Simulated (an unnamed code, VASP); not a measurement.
Given: the input of a run of the unnamed code on SnO.

The input input.yaml:

```yaml
crystal:
  lattice:
    - [3.7880991788, 0.0, 0.0]
    - [0.0, 3.7880991788, 0.0]
    - [0.0, 0.0, 4.8541142359]
  atoms:
    - { symbol: Sn, position: [0.5, 0.0, 0.76462614] }
    - { symbol: Sn, position: [0.0, 0.5, 0.23537386] }
    - { symbol: O, position: [0.0, 0.0, 0.0] }
    - { symbol: O, position: [0.5, 0.5, 0.0] }
hamiltonian:
  xc: pbesol
  pseudopotentials: { kind: paw }
  dispersion: d4
kpoints:
  mp_grid: { grid: [7, 7, 6] }
scf:
  occupations: { method: fermi_dirac, width: 0.05 }
output:
  forces: true
  stress: true
  eigenvalues: true
```

Potentials or basis: unnamed-code PAW.

The run is started by

```bash
$ dft run input.yaml --threads 2 --pin off --max-ram 5120MiB --backend cpu --events-out ev --progress --plain --runs-dir out
```

**Question.** Translate it to VASP 6.6.1. Potentials there: VASP PAW PBE potentials, release 64 (Sn_d, O_h).

**Answer.** As run (the cutoff follows the program's own potentials):

The input INCAR:

```
SYSTEM = SnO
ALGO     = Normal         ! electronic algorithm
EDIFF    = 1E-6           ! SCF threshold, eV
ENCUT    = 1340           ! plane-wave cutoff, eV
GGA      = PS             ! functional
GGA_COMPAT= .FALSE.      
ISIF     = 2              ! what is computed and relaxed
ISMEAR   = -1             ! smearing method
IVDW     = 13             ! dispersion correction
LASPH    = .TRUE.         ! aspherical terms in the spheres
LCHARG   = .FALSE.        ! write CHGCAR
LREAL    = .FALSE.        ! projectors in reciprocal space
LWAVE    = .FALSE.        ! write WAVECAR
NBANDS   = 28             ! bands
NELM     = 120            ! most SCF steps
PREC     = Accurate       ! precision mode
SIGMA    = 0.05           ! smearing width, eV
```

The input KPOINTS:

```
k-points
0
G
  7 7 6
  0 0 0
```

Contents of POSCAR:

```
SnO
1.0
    3.7880991788      0.0000000000      0.0000000000
    0.0000000000      3.7880991788      0.0000000000
    0.0000000000      0.0000000000      4.8541142359
Sn O
2 2
Direct
    0.5000000000      0.0000000000      0.7646261400
    0.0000000000      0.5000000000      0.2353738600
    0.0000000000      0.0000000000      0.0000000000
    0.5000000000      0.5000000000      0.0000000000
```

Potentials or basis: VASP PAW PBE potentials, release 64 (Sn_d, O_h).

The run is started by

```sh
$ cat potpaw_PBE.64/Sn_d/POTCAR potpaw_PBE.64/O_h/POTCAR > POTCAR
$ mpirun -np 1 vasp_std > vasp.out
```

Both were run:

|  | VASP | unnamed code | unnamed code less VASP |
| --- | --- | --- | --- |
| gap on the k mesh at the Fermi level (eV) | 0.30 | 0.28 | -0.015 |
| least direct gap on the mesh (eV) | 1.95 | 1.99 | +0.034 |
| pressure (GPa) | 0.2 | 0.0 | -0.22 |
| traceless stress, the component that is largest in VASP (GPa) | -0.44 | -0.46 | -0.019 |
| rms of the force components (eV/Å) | 0.182 | 0.148 | -0.0339 |

VASP's potentials were made for PBE, not for PBEsol. Atom by atom the forces differ by 0.034 eV/Å (rms over components).

Noted on the unnamed code's run: odd divisions of the mesh miss points on the zone boundary, where band edges often lie, so the gap on the mesh can be too wide.

Time and hardware:

- unnamed code: 1.3 s of wall time on 2 threads of an Intel Xeon Platinum 8581C (Emerald Rapids), started by `dft run input.yaml --threads 2 --pin off --max-ram 5120MiB --backend cpu --events-out ev --progress --plain --runs-dir out`.

Each run was timed once on a host shared with other jobs, which can slow it. A time includes anything else that the run computed. The unnamed code was a development build. These times show the scale of the cost.
